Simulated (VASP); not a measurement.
A run of VASP 6.6.1 is set up as follows.

The input INCAR:

```
PREC = Accurate ; ENCUT = 500
EDIFF = 1E-6 ; ISMEAR = 0
SIGMA = 0.1 ; LREAL = False
LASPH = True ; NELM = 200
ALGO = Normal ; ISIF = 2
LWAVE = False ; LCHARG = False
GGA = PE ; NBANDS = 31
GGA_COMPAT = False ; LMAXMIX = 6
```

File KPOINTS:

```
Automatic mesh
0
Gamma
  8 8 8
```

File POSCAR:

```
TmTaSe4
1.0
    0.0000000000      4.9319549087      4.9319549087
    4.9319549087      0.0000000000      4.9319549087
    4.9319549087      4.9319549087      0.0000000000
Tm Ta Se
1 1 4
Direct
    0.5000000000      0.5000000000      0.5000000000
    0.7500000000      0.7500000000      0.7500000000
    0.8883411235      0.3349766295      0.8883411235
    0.8883411235      0.8883411235      0.8883411235
    0.3349766295      0.8883411235      0.8883411235
    0.8883411235      0.8883411235      0.3349766295
```

Potentials or basis: VASP PAW PBE potentials, release 64 (Tm_3, Ta_pv, Se), 4f in core.

Launch:

```bash
$ cat potpaw_PBE.64/Tm_3/POTCAR potpaw_PBE.64/Ta_pv/POTCAR potpaw_PBE.64/Se/POTCAR > POTCAR
$ mpirun -np 1 vasp_std > vasp.out
```

(1) Predict the pressure.

(2) Predict the largest force.

(3) Predict the band gap on the k mesh.

Answers

(1) 0.1 GPa.

(2) 0.047 eV/Å.

(3) zero (bands 22 and 23 overlap by 0.35 eV).

Caveat: spin-orbit coupling is left out, which moves the levels of the heavy elements; the 4f electrons are frozen in the core, so they carry no moment and show no levels; the run has no spin polarisation.

The PBE single point behind this (6 atoms in its input) took 3.1 min of wall time on one MPI rank of Intel Xeon 6975P-C (Granite Rapids). The host was shared with other jobs.
